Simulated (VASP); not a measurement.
# C (P-1) in VASP: notebook

C is run at these levels: PBE+D3(BJ); tasks: single point.

All numbers are computed with VASP 6.6.1; they aren't measurements. Logs are shortened: lines on timing, memory, paths and dates and some standing lists are left out, and cuts for length are marked.

### 1 The cell of the first run

The typed cell holds 10 atoms: a = 3.650 Å, b = 2.465 Å, c = 12.525 Å, α = 103.27°, β = 76.40°, γ = 90.00°.

### 2 Single point, PBE+D3(BJ) (the part above a cut slid along it)

File INCAR:

```
PREC = Accurate
ENCUT = 520
EDIFF = 1E-6
ISMEAR = 0
SIGMA = 0.05
LREAL = False
LASPH = True
NELM = 80
ALGO = Normal
ISIF = 2
LWAVE = False
LCHARG = False
GGA = PE
IVDW = 12
NBANDS = 31
```

File KPOINTS:

```
regular mesh
0
Gamma
  7 11 3
```

File POSCAR:

```
C
1.0
    0.0000000000      1.4231666446     -3.3613878322
   -2.4649969361      0.0000000000      0.0000000000
    2.8758297588     12.0410907117      1.9002263546
C
10
Direct
    0.1072995283      0.4401301021      0.7201115161
    0.7315152457      0.6645999498      0.0553713855
    0.8254613164      0.3584824879      0.2215564182
   -0.0805926130      1.0523650259      0.3877414508
    0.0133534577      0.7462475640      0.5539264834
    0.7624308249      0.2292825883      0.1108136471
   -0.1436231045      0.9231651263      0.2769986797
   -0.0496770338      0.6170476644      0.4431837123
    0.0442690368      1.3109302025      0.6093687450
    0.1382151075      1.0048127405      0.7755537776
```

Potentials or basis: VASP PAW PBE potentials, release 64 (C).

Command:

```console
cat potpaw_PBE.64/C/POTCAR > POTCAR
mpirun -np 1 vasp_std > vasp.out
```

OUTCAR:

```text
PREC = Accurate
   ENCUT = 520
   EDIFF = 1E-6
   ISMEAR = 0
   LREAL = False
   LASPH = True
   NELM = 80
   ISIF = 2
   GGA = PE
   IVDW = 12
 IVDW          = 12

 ion  position               nearest neighbor table
   1  0.107  0.440  0.720-  10 1.42  10 1.42   9 1.42
   2  0.732  0.665  0.055-   6 1.42   6 1.42
   3  0.825  0.358  0.222-   7 1.42   7 1.42   6 1.42
   4  0.919  0.052  0.388-   8 1.42   8 1.42   7 1.42
   5  0.013  0.746  0.554-   9 1.42   9 1.42   8 1.42
   6  0.762  0.229  0.111-   2 1.42   2 1.42   3 1.42
   7  0.856  0.923  0.277-   3 1.42   3 1.42   4 1.42
   8  0.950  0.617  0.443-   4 1.42   4 1.42   5 1.42
   9  0.044  0.311  0.609-   5 1.42   5 1.42   1 1.42
  10  0.138  0.005  0.776-   1 1.42   1 1.42

  LATTYP: Found a triclinic cell.
 ALAT       =     4.4046045625
 B/A-ratio  =     0.5596409169
 C/A-ratio  =     2.6920056892
 COS(alpha) =     0.0346483243
 COS(beta)  =     0.0687000139
 COS(gamma) =     0.5596409169

  Lattice vectors:

 A1 = (   2.4649969361,  -1.4231666446,   3.3613878322)
 A2 = (   2.4649969361,   0.0000000000,   0.0000000000)
 A3 = (   0.4108328227,  10.6179240671,   5.2616141868)

Analysis of symmetry for initial positions (statically):
=====================================================================
 Subroutine PRICEL returns:
 Original cell was already a primitive cell.

 Routine SETGRP: Setting up the symmetry group for a
 triclinic supercell.

 Subroutine GETGRP returns: Found  2 space group operations
 (whereof  1 operations were pure point group operations)
 out of a pool of  2 trial point group operations.

The static configuration has the point symmetry C_1 .
 The point group associated with its full space group is S_2 .

Analysis of symmetry for dynamics (positions and initial velocities):
=====================================================================
 Subroutine PRICEL returns:
 Original cell was already a primitive cell.

 Routine SETGRP: Setting up the symmetry group for a
 triclinic supercell.

 Subroutine GETGRP returns: Found  2 space group operations
 (whereof  1 operations were pure point group operations)
 out of a pool of  2 trial point group operations.

The dynamic configuration has the point symmetry C_1 .
 The point group associated with its full space group is S_2 .

 Subroutine INISYM returns: Found  2 space group operations
 (whereof  1 operations are pure point group operations),
 and found     1 'primitive' translations

----------------------------------------------------------------------------------------

                                     Primitive cell

  volume of cell :     106.4364

  direct lattice vectors                    reciprocal lattice vectors
     0.000000000  1.423166645 -3.361387832     0.000000000  0.044007997 -0.278863771
    -2.464996936  0.000000000  0.000000000    -0.405680017  0.090822130  0.038452875
     2.875829759 12.041090712  1.900226355     0.000000000  0.077847540  0.032959607

  length of vectors
     3.650250876  2.464996936 12.524740418     0.282314907  0.417496778  0.084537418

  position of ions in fractional coordinates (direct lattice)
     0.107299528  0.440130102  0.720111516
     0.731515246  0.664599950  0.055371386
     0.825461316  0.358482488  0.221556418
     0.919407387  0.052365026  0.387741451
     0.013353458  0.746247564  0.553926483
     0.762430825  0.229282588  0.110813647
     0.856376895  0.923165126  0.276998680
     0.950322966  0.617047664  0.443183712
     0.044269037  0.310930203  0.609368745
     0.138215108  0.004812741  0.775553778

  ion indices of the primitive-cell ions
   primitive index   ion index
                 1           1
                 2           2
                 3           3
                 4           4
                 5           5
                 6           6
                 7           7
                 8           8
                 9           9
                10          10

----------------------------------------------------------------------------------------

 KPOINTS: regular mesh

Automatic generation of k-mesh.
 Grid dimensions read from file:
 generate k-points for:    7   11    3

 Generating k-lattice:

  Cartesian coordinates                     Fractional coordinates (reciprocal lattice)
     0.000000000  0.006286857 -0.039837682     0.142857143  0.000000000  0.000000000
    -0.036880002  0.008256557  0.003495716     0.000000000  0.090909091  0.000000000
     0.000000000  0.025949180  0.010986536     0.000000000  0.000000000  0.333333333

  Length of vectors
     0.040330701  0.037954253  0.028179139

  Shift w.r.t. Gamma in fractional coordinates (k-lattice)
     0.000000000  0.000000000  0.000000000

 Subroutine IBZKPT returns following result:
 ===========================================

 Found    116 irreducible k-points:

 Following reciprocal coordinates:
            Coordinates               Weight
  0.000000  0.000000  0.000000      1.000000
  0.142857  0.000000  0.000000      2.000000
  0.285714  0.000000  0.000000      2.000000
  0.428571  0.000000  0.000000      2.000000
 -0.000000  0.090909 -0.000000      2.000000
  0.142857  0.090909  0.000000      2.000000
[... 16 lines left out ...]
 -0.428571  0.272727 -0.000000      2.000000
 -0.285714  0.272727 -0.000000      2.000000
 [... further k-points ...]
   k-points           NKPTS =    116   k-points in BZ     NKDIM =    116   number of bands    NBANDS=     31
   number of dos      NEDOS =    301   number of ions     NIONS =     10
   total plane-waves  NPLWV =  48384
   dimension x,y,z NGX =    28 NGY =   18 NGZ =   96
   dimension x,y,z NGXF=    56 NGYF=   36 NGZF=  192
   ions per type =              10
   NGX,Y,Z   is equivalent  to a cutoff of  12.75, 12.14, 12.74 a.u.
   NGXF,Y,Z  is equivalent  to a cutoff of  25.50, 24.28, 25.48 a.u.
 SYSTEM =  unknown system
   PREC   = accura    normal or accurate (medium, high low for compatibility)
   ISTART =      0    job   : 0-new  1-cont  2-samecut
   ICHARG =      2    charge: 1-file 2-atom 10-const
   ISPIN  =      1    spin polarized calculation?
   LNONCOLLINEAR =      F non collinear calculations
   LSORBIT =      F    spin-orbit coupling
   LASPH  =      T    aspherical Exc in radial PAW
   ENCUT  =  520.0 eV  38.22 Ry    6.18 a.u.   6.79  4.58 23.29*2*pi/ulx,y,z
   NELM   =     80;   NELMIN=  2; NELMDL= -5     # of ELM steps
   EDIFF  = 0.1E-05   stopping-criterion for ELM
   LREAL  =      F    real-space projection
   EDIFFG = 0.1E-04   stopping-criterion for IOM
   NSW    =      0    number of steps for IOM
   IBRION =     -1    ionic relax: 0-MD 1-quasi-New 2-CG
   NFREE  =      0    steps in history (QN), initial steepest desc. (CG)
   ISIF   =      2    stress and relaxation
   ISYM   =      2    0-nonsym 1-usesym 2-fastsym
   POTIM  = 0.5000    time-step for ionic-motion
   TEBEG  =    0.0;   TEEND  =   0.0 temperature during run
   PSTRESS=    0.0 pullay stress
   NELECT =      40.0000    total number of electrons
   NUPDOWN=      -1.0000    fix difference up-down
   EMIN   =  10.00;   EMAX   =-10.00  energy-range for DOS
   EFERMI =   0.00;   METHOD = LEGACY
   ISMEAR =     0;   SIGMA  =   0.05  broadening in eV -4-tet -1-fermi 0-gaus
   EFERMI_NEDOS =   21; number of points for ismear=-14 and -15
   IALGO  =     38    algorithm
   IMIX   =      4    mixing-type and parameters
     AMIX     =   0.40;   BMIX     =  1.00
     AMIX_MAG =   1.60;   BMIX_MAG =  1.00
  volume/ion in A,a.u.               =      10.64        71.83
  Fermi-wavevector in a.u.,A,eV,Ry     =   1.181403  2.232528 18.989834  1.395713
  Thomas-Fermi vector in A             =   2.317677
   LORBIT       =      0    0 simple, 1 ext, 2 COOP (PROOUT), +10 PAW based schemes
   GGA     = PE    functional components
   LHFCALC =     F    Hartree Fock is set to
   AEXX    =    0.0000 exact exchange contribution
   IVDW    =    12    specifies the selected vdW correction
   LEPSILON=     F    determine dielectric tensor
   LRPA    =     F    only Hartree local field effects (RPA)
 non-spin polarized calculation
 Gauss-broadening in eV      SIGMA  =   0.05
  energy-cutoff  :      520.00
  volume of cell :      106.44
 maximum number of plane-waves:      2899
   NGX = 13   NGY =  9   NGZ = 47

 number of electron      39.9999999 magnetization

 Free energy of the ion-electron system (eV)
  ---------------------------------------------------
  ext. energy  EPLUGINS =         0.00000000
  ---------------------------------------------------
  free energy    TOTEN  =       -85.78661245 eV

  energy without entropy =      -85.78535303  energy(sigma->0) =      -85.78598274

 E-fermi :   2.4206     XC(G=0):  -9.3477

 val. band max:        2.3845313816   @ k =  -0.0000   0.3636  -0.0000
 cond. band min:       2.4483903603   @ k =  -0.0000   0.3636   0.3333
 fundamental gap:      0.0638589786
 Fermi energy:         2.4206057666

 k-point     1 :       0.0000    0.0000    0.0000
  band No.  band energies     occupation
      1     -16.8633      2.00000
      2     -16.0846      2.00000
      3     -14.9388      2.00000
      4     -13.4255      2.00000
      5     -11.9451      2.00000
      6      -9.0865      2.00000
[... 23 lines left out ...]
     30      10.8362      0.00000
     31      11.7106      0.00000

 k-point     2 :       0.1429    0.0000    0.0000
  band No.  band energies     occupation
      1     -16.8161      2.00000
      2     -16.0470      2.00000
      3     -14.9144      2.00000
      4     -13.4164      2.00000
      5     -11.9523      2.00000
      6      -9.1017      2.00000
[... 740 lines left out ...]
 k-point    24 :      -0.2857    0.2727   -0.0000
  band No.  band energies     occupation
      1     -15.3983      2.00000
      2     -14.6692      2.00000
      3     -13.5857      2.00000
      4     -12.1910      2.00000
      5     -10.8005      2.00000
      6      -8.6694      2.00000
[... 23 lines left out ...]
     30      11.7116      0.00000
     31      12.1808      0.00000

 [... further k-points ...]

------------------------ aborting loop because EDIFF is reached ----------------------------------------

 Edisp (eV)   -1.39367

 E8    (eV) :    -0.3966

  FORCE on cell =-STRESS in cart. coord.  units (eV):
  Direction    XX          YY          ZZ          XY          YZ          ZX
  --------------------------------------------------------------------------------------
  -------------------------------------------------------------------------------------
  Total      -0.83158    -0.78501    -0.91995     0.22780    -0.82831     0.15170
  in kB     -12.51771   -11.81671   -13.84800     3.42901   -12.46844     2.28354
  external pressure =      -12.73 kB  Pullay stress =        0.00 kB

 VOLUME and BASIS-vectors are now :
 -----------------------------------------------------------------------------
  energy-cutoff  :      520.00
  volume of cell :      106.44
      direct lattice vectors                 reciprocal lattice vectors
     0.000000000  1.423166645 -3.361387832     0.000000000  0.044007997 -0.278863771
    -2.464996936  0.000000000  0.000000000    -0.405680017  0.090822130  0.038452875
     2.875829759 12.041090712  1.900226355     0.000000000  0.077847540  0.032959607

 POSITION                                       TOTAL-FORCE (eV/Angst)
 -----------------------------------------------------------------------------------
      0.98600      8.82363      1.00770         0.017767      2.316334      0.179640
     -1.47900      1.70780     -2.35369         0.084877      1.047657     -0.433487
     -0.24650      3.84255     -2.35369         0.009250      0.704679      0.177940
      0.98600      5.97730     -2.35369         0.000597      0.078517     -0.009383
     -0.24650      6.68888      1.00770         0.001052      0.075416      0.014118
     -0.24650      2.41938     -2.35225        -0.017767     -2.316334     -0.179640
     -1.47900      4.55413     -2.35225        -0.001052     -0.075416     -0.014118
     -0.24650      6.68888     -2.35225        -0.000597     -0.078517      0.009383
      0.98600      7.40047      1.00913        -0.009250     -0.704679     -0.177940
      2.21850      9.53522      1.00913        -0.084877     -1.047657      0.433487
 -----------------------------------------------------------------------------------
    total drift:                                0.000022      0.000006     -0.000003

  FREE ENERGIE OF THE ION-ELECTRON SYSTEM (eV)
  ---------------------------------------------------
  free  energy   TOTEN  =       -87.1802833083 eV

  energy  without entropy=      -87.1790238880  energy(sigma->0) =      -87.17965360
```

It took 4.2 min on 1 thread of Intel Xeon Platinum 8259CL at 2.50GHz (Skylake/Cascade Lake), shared host; peak memory 0.38 GiB.

What came out:

```
Free energy                : -87.1803 eV
Pressure                   : -1.3 GPa
Largest force              : 2.323 eV/Å
Dispersion energy per atom : -0.139 eV
```

Forces in eV/Å, atoms in the order of the input:
```
C    0.018  2.316  0.180
C    0.085  1.048 -0.433
C    0.009  0.705  0.178
C    0.001  0.079 -0.009
C    0.001  0.075  0.014
C   -0.018 -2.316 -0.180
C   -0.001 -0.075 -0.014
C   -0.001 -0.079  0.009
C   -0.009 -0.705 -0.178
C   -0.085 -1.048  0.433
```

Caveat: the cell differs from its parent crystal (the part above a cut slid along it); forces of over 1 eV/Å act on the atoms, so gaps and moduli don't describe the material at rest.

(Part 1 of 2 ends here.)
